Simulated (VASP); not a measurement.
# Se (P3_121) in VASP: single point with PBEsol+D3(BJ)

Aim: the single point of Se with PBEsol+D3(BJ).

All numbers are computed with VASP 6.6.1; they aren't measurements. Logs are shortened: lines on timing, memory, paths and dates and some standing lists are left out, and cuts for length are marked.

**1. The cell of the first run**

It takes space group P3_121 (No. 152, trigonal). The conventional cell has a = 4.075 Å, b = 4.075 Å, c = 4.672 Å, α = 90.00°, β = 90.00°, γ = 120.00°. Within 3.7 Å of Se (site symmetry 2) lie 6 Se at 2.78 to 2.85 Å.

**2. Single point, PBEsol+D3(BJ)**

Input file INCAR:

```
PREC = Accurate
ENCUT = 520
EDIFF = 1E-7
ISMEAR = 0
SIGMA = 0.03
LREAL = False
LASPH = True
NELM = 60
ALGO = Normal
ISIF = 2
LWAVE = False
LCHARG = False
GGA = PS
IVDW = 12
NBANDS = 16
```

Input file KPOINTS:

```
Automatic mesh
0
Gamma
  12 12 8
```

Input file POSCAR:

```
Se
1.0
    4.0753478870      0.0000000000      0.0000000000
   -2.0376739435      3.5293547994      0.0000000000
    0.0000000000      0.0000000000      4.6719788176
Se
3
Direct
    0.3254191799      0.0000000000      0.3333333333
    0.0000000000      0.3254191799      0.6666666667
    0.6745808201      0.6745808201      0.0000000000
```

Potentials or basis: VASP PAW PBE potentials, release 64 (Se).

The run is started by

```bash
cat potpaw_PBE.64/Se/POTCAR > POTCAR
mpirun -np 1 vasp_std > vasp.out
```

OUTCAR:

```text
PREC = Accurate
   ENCUT = 520
   EDIFF = 1E-7
   ISMEAR = 0
   LREAL = False
   LASPH = True
   NELM = 60
   ISIF = 2
   GGA = PS
   IVDW = 12
 IVDW          = 12

 ion  position               nearest neighbor table
   1  0.325  0.000  0.333-   3 2.78   2 2.78
   2  0.000  0.325  0.667-   3 2.78   1 2.78
   3  0.675  0.675  0.000-   2 2.78   1 2.78

  LATTYP: Found a hexagonal cell.
 ALAT       =     4.0753478870
 C/A-ratio  =     1.1464000000

  Lattice vectors:

 A1 = (   4.0753478870,   0.0000000000,   0.0000000000)
 A2 = (  -2.0376739435,   3.5293547994,   0.0000000000)
 A3 = (   0.0000000000,   0.0000000000,   4.6719788176)

Analysis of symmetry for initial positions (statically):
=====================================================================
 Subroutine PRICEL returns:
 Original cell was already a primitive cell.

 Routine SETGRP: Setting up the symmetry group for a
 hexagonal supercell.

 Subroutine GETGRP returns: Found  6 space group operations
 (whereof  2 operations were pure point group operations)
 out of a pool of 24 trial point group operations.

The static configuration has the point symmetry C_2 .
 The point group associated with its full space group is D_3 .

Analysis of symmetry for dynamics (positions and initial velocities):
=====================================================================
 Subroutine PRICEL returns:
 Original cell was already a primitive cell.

 Routine SETGRP: Setting up the symmetry group for a
 hexagonal supercell.

 Subroutine GETGRP returns: Found  6 space group operations
 (whereof  2 operations were pure point group operations)
 out of a pool of 24 trial point group operations.

The dynamic configuration has the point symmetry C_2 .
 The point group associated with its full space group is D_3 .

 Subroutine INISYM returns: Found  6 space group operations
 (whereof  2 operations are pure point group operations),
 and found     1 'primitive' translations

----------------------------------------------------------------------------------------

                                     Primitive cell

  volume of cell :      67.1987

  direct lattice vectors                    reciprocal lattice vectors
     4.075347887  0.000000000  0.000000000     0.245377825  0.141668953  0.000000000
    -2.037673944  3.529354799  0.000000000     0.000000000  0.283337906  0.000000000
     0.000000000  0.000000000  4.671978818     0.000000000  0.000000000  0.214042066

  length of vectors
[... 86 lines left out ...]
   EDIFFG = 0.1E-05   stopping-criterion for IOM
   NSW    =      0    number of steps for IOM
   IBRION =     -1    ionic relax: 0-MD 1-quasi-New 2-CG
   NFREE  =      0    steps in history (QN), initial steepest desc. (CG)
   ISIF   =      2    stress and relaxation
   ISYM   =      2    0-nonsym 1-usesym 2-fastsym
   POTIM  = 0.5000    time-step for ionic-motion
   TEBEG  =    0.0;   TEEND  =   0.0 temperature during run
   PSTRESS=    0.0 pullay stress
   NELECT =      18.0000    total number of electrons
   NUPDOWN=      -1.0000    fix difference up-down
   EMIN   =  10.00;   EMAX   =-10.00  energy-range for DOS
   EFERMI =   0.00;   METHOD = LEGACY
   ISMEAR =     0;   SIGMA  =   0.03  broadening in eV -4-tet -1-fermi 0-gaus
   EFERMI_NEDOS =   21; number of points for ismear=-14 and -15
   IALGO  =     38    algorithm
   IMIX   =      4    mixing-type and parameters
     AMIX     =   0.40;   BMIX     =  1.00
     AMIX_MAG =   1.60;   BMIX_MAG =  1.00
  volume/ion in A,a.u.               =      22.40       151.16
  Fermi-wavevector in a.u.,A,eV,Ry     =   1.055307  1.994241 15.152432  1.113672
  Thomas-Fermi vector in A             =   2.190500
   LORBIT       =      0    0 simple, 1 ext, 2 COOP (PROOUT), +10 PAW based schemes
   GGA     = PS    functional components
   LHFCALC =     F    Hartree Fock is set to
   AEXX    =    0.0000 exact exchange contribution
   IVDW    =    12    specifies the selected vdW correction
   LEPSILON=     F    determine dielectric tensor
   LRPA    =     F    only Hartree local field effects (RPA)
 non-spin polarized calculation
 Gauss-broadening in eV      SIGMA  =   0.03
  energy-cutoff  :      520.00
  volume of cell :       67.20
 maximum number of plane-waves:      1841
   NGX = 15   NGY = 15   NGZ = 17

 number of electron      18.0000002 magnetization

 Free energy of the ion-electron system (eV)
  ---------------------------------------------------
  ext. energy  EPLUGINS =         0.00000000
  ---------------------------------------------------
  free energy    TOTEN  =       -11.24338677 eV

  energy without entropy =      -11.24267392  energy(sigma->0) =      -11.24303034

 E-fermi :   4.6924     XC(G=0): -10.1244

 val. band max:        4.6895710115   @ k =   0.0833   0.0833   0.2500
 cond. band min:       4.6983287923   @ k =   0.0000   0.3333   0.1250
 fundamental gap:      0.0087577808
 Fermi energy:         4.6924112117

 k-point     1 :       0.0000    0.0000    0.0000
  band No.  band energies     occupation
      1     -11.4441      2.00000
      2      -7.1390      2.00000
      3      -7.1390      2.00000
      4       1.2905      2.00000
      5       1.4942      2.00000
      6       1.4942      2.00000
[... 433 lines left out ...]
      3      -6.5575      2.00000
      4      -0.4296      2.00000
      5       0.3306      2.00000
      6       0.7561      2.00000
[... 8 lines left out ...]
     15      13.2718      0.00000
     16      13.3508      0.00000

 [... further k-points ...]

------------------------ aborting loop because EDIFF is reached ----------------------------------------

 Edisp (eV)   -1.00578

 E8    (eV) :    -0.6344

  FORCE on cell =-STRESS in cart. coord.  units (eV):
  Direction    XX          YY          ZZ          XY          YZ          ZX
  --------------------------------------------------------------------------------------
  -------------------------------------------------------------------------------------
  Total      -2.27935    -2.27935    -1.86153    -0.00000     0.00000     0.00000
  in kB     -54.34525   -54.34525   -44.38334    -0.00000     0.00000     0.00000
  external pressure =      -51.02 kB  Pullay stress =        0.00 kB

 VOLUME and BASIS-vectors are now :
 -----------------------------------------------------------------------------
  energy-cutoff  :      520.00
  volume of cell :       67.20
      direct lattice vectors                 reciprocal lattice vectors
     4.075347887  0.000000000  0.000000000     0.245377825  0.141668953  0.000000000
    -2.037673944  3.529354799  0.000000000     0.000000000  0.283337906  0.000000000
     0.000000000  0.000000000  4.671978818     0.000000000  0.000000000  0.214042066

 POSITION                                       TOTAL-FORCE (eV/Angst)
 -----------------------------------------------------------------------------------
      1.32620      0.00000      1.55733        -0.069116     -0.000000      0.000000
     -0.66310      1.14852      3.11465         0.034558     -0.059856     -0.000000
      1.37458      2.38084      0.00000         0.034558      0.059856     -0.000000
 -----------------------------------------------------------------------------------
    total drift:                               -0.000000     -0.000000      0.000000

  FREE ENERGIE OF THE ION-ELECTRON SYSTEM (eV)
  ---------------------------------------------------
  free  energy   TOTEN  =       -12.2491645160 eV

  energy  without entropy=      -12.2484516645  energy(sigma->0) =      -12.24880809
```

Wall time 45 s (1 thread of Intel Xeon 6975P-C (Granite Rapids), shared host); peak memory 0.26 GiB.

What came out:

* Free energy: -12.2492 eV
* Pressure: -5.1 GPa
* Largest force: 0.069 eV/Å
* Band gap on the k mesh: zero (bands 9 and 10 overlap by 2.05 eV)
* Dispersion energy per atom: -0.335 eV

Forces in eV/Å, atoms in the order of the input:
```
Se  -0.069  0.000  0.000
Se   0.035 -0.060  0.000
Se   0.035  0.060  0.000
```

Levels at points of the mesh, in eV from the Fermi level:
```csv
k point,band 7,band 8,band 9,band 10,band 11,band 12
"(0.00, 0.00, 0.00)",-2.96,-2.72,-2.72,1.19,1.52,1.52
"(0.50, 0.00, 0.00)",-4.36,-0.22,-0.17,0.02,0.07,2.79
"(0.00, 0.00, 0.50)",-1.32,-1.30,-1.30,-1.09,-1.09,-0.95
"(0.50, 0.00, 0.50)",-3.70,-3.61,0.96,1.12,2.69,2.91
```

Caveat: the cell stands under tension; the PAW data sets were made with another functional, which shifts forces and pressure a little.
